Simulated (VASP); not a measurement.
# Sc2Al (P6_3/mmc) in VASP: further runs, part 2 of 2

VASP 6.6.1. The steps go on from the part before.

## Step 3: Single point, r2SCAN

POSCAR

```
Sc2Al
1.0
    4.8926114005      0.0000000000      0.0000000000
   -2.4463057002      4.2371257637      0.0000000000
    0.0000000000      0.0000000000      6.1614205700
Sc Al
4 2
Direct
    0.0000000000      0.0000000000      0.0000000000
    0.0000000000      0.0000000000      0.5000000000
    0.3333333333      0.6666666667      0.7500000000
    0.6666666667      0.3333333333      0.2500000000
    0.3333333333      0.6666666667      0.2500000000
    0.6666666667      0.3333333333      0.7500000000
```

INCAR.step1

```
PREC = Accurate ; ENCUT = 520
ISMEAR = 1 ; SIGMA = 0.05
LREAL = F ; LASPH = T
NELM = 60 ; NBANDS = 34
GGA = PE ; ALGO = Normal
EDIFF = 1E-4 ; LWAVE = T
LCHARG = F
```

INCAR.step2

```
PREC = Accurate ; ENCUT = 520
EDIFF = 1E-6 ; ISMEAR = 1
SIGMA = 0.05 ; LREAL = F
LASPH = T ; NELM = 60
ALGO = Normal ; ISIF = 2
LWAVE = F ; LCHARG = T
METAGGA = R2SCAN ; LMIXTAU = T
LELF = T ; LVHAR = T
NBANDS = 34 ; ISTART = 1
```

KPOINTS

```
regular mesh
0
Gamma
  12 12 6
```

Potentials or basis: VASP PAW PBE potentials, release 64 (Sc_sv, Al).

On the command line:

```sh
$ cat potpaw_PBE.64/Sc_sv/POTCAR potpaw_PBE.64/Al/POTCAR > POTCAR
$ cp INCAR.step1 INCAR
$ mpirun -np 1 vasp_std > vasp.out
$ cp INCAR.step2 INCAR
$ mpirun -np 1 vasp_std > vasp.out
```

OUTCAR:

```text
PREC = Accurate
   ENCUT = 520
   EDIFF = 1E-6
   ISMEAR = 1
   LREAL = F
   LASPH = T
   NELM = 60
   ISIF = 2
   METAGGA = R2SCAN
   ISTART = 1

 ion  position               nearest neighbor table
   1  0.000  0.000  0.000-   2 3.08   2 3.08   4 3.22   5 3.22   6 3.22   3 3.22   3 3.22   5 3.22
                             4 3.22   6 3.22   4 3.22   6 3.22   3 3.22   5 3.22
   2  0.000  0.000  0.500-   1 3.08   1 3.08   4 3.22   5 3.22   6 3.22   3 3.22   3 3.22   5 3.22
                             4 3.22   6 3.22   4 3.22   6 3.22   3 3.22   5 3.22
   3  0.333  0.667  0.750-   6 2.82   6 2.82   6 2.82   5 3.08   5 3.08   1 3.22   2 3.22   2 3.22
                             1 3.22   2 3.22   1 3.22
   4  0.667  0.333  0.250-   5 2.82   5 2.82   5 2.82   6 3.08   6 3.08   1 3.22   2 3.22   1 3.22
                             2 3.22   1 3.22   2 3.22
   5  0.333  0.667  0.250-   4 2.82   4 2.82   4 2.82   3 3.08   3 3.08   1 3.22   2 3.22   2 3.22
                             1 3.22   2 3.22   1 3.22
   6  0.667  0.333  0.750-   3 2.82   3 2.82   3 2.82   4 3.08   4 3.08   1 3.22   2 3.22   1 3.22
                             2 3.22   1 3.22   2 3.22

  LATTYP: Found a hexagonal cell.
 ALAT       =     4.8926114005
 C/A-ratio  =     1.2593316872

  Lattice vectors:

 A1 = (   4.8926114005,   0.0000000000,   0.0000000000)
 A2 = (  -2.4463057002,   4.2371257637,   0.0000000000)
 A3 = (   0.0000000000,   0.0000000000,   6.1614205700)

Analysis of symmetry for initial positions (statically):
=====================================================================
 Subroutine PRICEL returns:
 Original cell was already a primitive cell.

 Routine SETGRP: Setting up the symmetry group for a
 hexagonal supercell.

 Subroutine GETGRP returns: Found 24 space group operations
 (whereof 12 operations were pure point group operations)
 out of a pool of 24 trial point group operations.

The static configuration has the point symmetry D_3d.
 The point group associated with its full space group is D_6h.

Analysis of symmetry for dynamics (positions and initial velocities):
=====================================================================
 Subroutine PRICEL returns:
 Original cell was already a primitive cell.

 Routine SETGRP: Setting up the symmetry group for a
 hexagonal supercell.

 Subroutine GETGRP returns: Found 24 space group operations
 (whereof 12 operations were pure point group operations)
 out of a pool of 24 trial point group operations.

The dynamic configuration has the point symmetry D_3d.
 The point group associated with its full space group is D_6h.

 Subroutine INISYM returns: Found 24 space group operations
 (whereof 12 operations are pure point group operations),
 and found     1 'primitive' translations

----------------------------------------------------------------------------------------

                                     Primitive cell

  volume of cell :     127.7300

  direct lattice vectors                    reciprocal lattice vectors
     4.892611400  0.000000000  0.000000000     0.204389827  0.118004522  0.000000000
    -2.446305700  4.237125764  0.000000000     0.000000000  0.236009044  0.000000000
     0.000000000  0.000000000  6.161420570     0.000000000  0.000000000  0.162300234

  length of vectors
     4.892611400  4.892611400  6.161420570     0.236009044  0.236009044  0.162300234

  position of ions in fractional coordinates (direct lattice)
[... 42 lines left out ...]
 Following reciprocal coordinates:
            Coordinates               Weight
  0.000000  0.000000  0.000000      1.000000
  0.083333 -0.000000  0.000000      6.000000
  0.166667 -0.000000  0.000000      6.000000
  0.250000 -0.000000  0.000000      6.000000
  0.333333 -0.000000  0.000000      6.000000
  0.416667  0.000000  0.000000      6.000000
[... 16 lines left out ...]
  0.250000 -0.000000  0.166667     12.000000
  0.333333 -0.000000  0.166667     12.000000
 [... further k-points ...]
   k-points           NKPTS =     76   k-points in BZ     NKDIM =     76   number of bands    NBANDS=     34
   number of dos      NEDOS =    301   number of ions     NIONS =      6
   total plane-waves  NPLWV =  62208
   dimension x,y,z NGX =    36 NGY =   36 NGZ =   48
   dimension x,y,z NGXF=    72 NGYF=   72 NGZF=   96
   ions per type =               4   2
   NGX,Y,Z   is equivalent  to a cutoff of  12.23, 12.23, 12.95 a.u.
   NGXF,Y,Z  is equivalent  to a cutoff of  24.46, 24.46, 25.90 a.u.
 SYSTEM =  unknown system
   PREC   = accura    normal or accurate (medium, high low for compatibility)
   ISTART =      1    job   : 0-new  1-cont  2-samecut
   ICHARG =      0    charge: 1-file 2-atom 10-const
   ISPIN  =      1    spin polarized calculation?
   LNONCOLLINEAR =      F non collinear calculations
   LSORBIT =      F    spin-orbit coupling
   LASPH  =      T    aspherical Exc in radial PAW
   ENCUT  =  520.0 eV  38.22 Ry    6.18 a.u.   9.10  9.10 11.46*2*pi/ulx,y,z
   NELM   =     60;   NELMIN=  2; NELMDL=  0     # of ELM steps
   EDIFF  = 0.1E-05   stopping-criterion for ELM
   LREAL  =      F    real-space projection
   EDIFFG = 0.1E-04   stopping-criterion for IOM
   NSW    =      0    number of steps for IOM
   IBRION =     -1    ionic relax: 0-MD 1-quasi-New 2-CG
   NFREE  =      0    steps in history (QN), initial steepest desc. (CG)
   ISIF   =      2    stress and relaxation
   ISYM   =      2    0-nonsym 1-usesym 2-fastsym
   POTIM  = 0.5000    time-step for ionic-motion
   TEBEG  =    0.0;   TEEND  =   0.0 temperature during run
   PSTRESS=    0.0 pullay stress
   NELECT =      50.0000    total number of electrons
   NUPDOWN=      -1.0000    fix difference up-down
   EMIN   =  10.00;   EMAX   =-10.00  energy-range for DOS
   EFERMI =   0.00;   METHOD = LEGACY
   ISMEAR =     1;   SIGMA  =   0.05  broadening in eV -4-tet -1-fermi 0-gaus
   EFERMI_NEDOS =   21; number of points for ismear=-14 and -15
   IALGO  =     38    algorithm
   IMIX   =      4    mixing-type and parameters
     AMIX     =   0.40;   BMIX     =  1.00
     AMIX_MAG =   1.60;   BMIX_MAG =  1.00
  volume/ion in A,a.u.               =      21.29       143.66
  Fermi-wavevector in a.u.,A,eV,Ry     =   1.197569  2.263077 19.513086  1.434171
  Thomas-Fermi vector in A             =   2.333480
   LORBIT       =      0    0 simple, 1 ext, 2 COOP (PROOUT), +10 PAW based schemes
   METAGGA = R2SCAN    functional components
   LHFCALC =     F    Hartree Fock is set to
   AEXX    =    0.0000 exact exchange contribution
   IVDW    =     0    specifies the selected vdW correction
   LEPSILON=     F    determine dielectric tensor
   LRPA    =     F    only Hartree local field effects (RPA)
 non-spin polarized calculation
 Methfessel and Paxton  Order N= 1 SIGMA  =   0.05
  energy-cutoff  :      520.00
  volume of cell :      127.73
 maximum number of plane-waves:      3455
   NGX = 19   NGY = 19   NGZ = 23

 number of electron      50.0000002 magnetization

 Free energy of the ion-electron system (eV)
  ---------------------------------------------------
  ext. energy  EPLUGINS =         0.00000000
  ---------------------------------------------------
  free energy    TOTEN  =       -61.24768419 eV

  energy without entropy =      -61.24779167  energy(sigma->0) =      -61.24772002

 E-fermi :   4.9512     XC(G=0): -10.7829

 val. band max:        4.9480275029   @ k =   0.1667  -0.0000   0.0000
 cond. band min:       4.9522244056   @ k =   0.3333   0.2500   0.1667
 fundamental gap:      0.0041969026
 Fermi energy:         4.9511891203

 k-point     1 :       0.0000    0.0000    0.0000
  band No.  band energies     occupation
      1     -46.7529      2.00000
      2     -46.7008      2.00000
      3     -46.6853      2.00000
      4     -46.6763      2.00000
      5     -24.5413      2.00000
      6     -24.5183      2.00000
[... 877 lines left out ...]
     33       7.0602      0.00000
     34       7.4791      0.00000

 [... further k-points ...]
[... 5 lines left out ...]
  --------------------------------------------------------------------------------------
  -------------------------------------------------------------------------------------
  Total        0.0267187      0.0267187      0.0737711      0.0000000      0.0000000     -0.0000000
  in kB        0.3351456      0.3351456      0.9253453      0.0000000      0.0000000     -0.0000000
  external PRESSURE =       0.5318788 kB  Pullay stress =       0.0000000 kB

 VOLUME and BASIS-vectors are now :
 -----------------------------------------------------------------------------
  energy-cutoff  :      520.00
  volume of cell :      127.73
      direct lattice vectors                 reciprocal lattice vectors
     4.892611400  0.000000000  0.000000000     0.204389827  0.118004522  0.000000000
    -2.446305700  4.237125764  0.000000000     0.000000000  0.236009044  0.000000000
     0.000000000  0.000000000  6.161420570     0.000000000  0.000000000  0.162300234

 POSITION                                       TOTAL-FORCE (eV/Angst)
 -----------------------------------------------------------------------------------
      0.00000      0.00000      0.00000        -0.000000      0.000000      0.000000
      0.00000      0.00000      3.08071        -0.000000      0.000000      0.000000
     -0.00000      2.82475      4.62107         0.000000      0.000000      0.000000
      2.44631      1.41238      1.54036        -0.000000     -0.000000     -0.000000
     -0.00000      2.82475      1.54036         0.000000      0.000000      0.000000
      2.44631      1.41238      4.62107        -0.000000     -0.000000      0.000000
 -----------------------------------------------------------------------------------
    total drift:                               -0.000000      0.000000     -0.000000

  FREE ENERGIE OF THE ION-ELECTRON SYSTEM (eV)
  ---------------------------------------------------
  free  energy   TOTEN  =       -61.2476841935 eV

  energy  without entropy=      -61.2477916672  energy(sigma->0) =      -61.24772002
```

Wall time 30 min (1 thread of Oxide Virtual Turin-like, shared host); peak memory 0.39 GiB.

Results:

```
Free energy            : -61.2477 eV
Pressure               : 0.1 GPa
Band gap on the k mesh : zero (bands 25 and 26 overlap by 0.73 eV)
```

Caveat: the PAW data sets were made with another functional, which shifts forces and pressure a little.
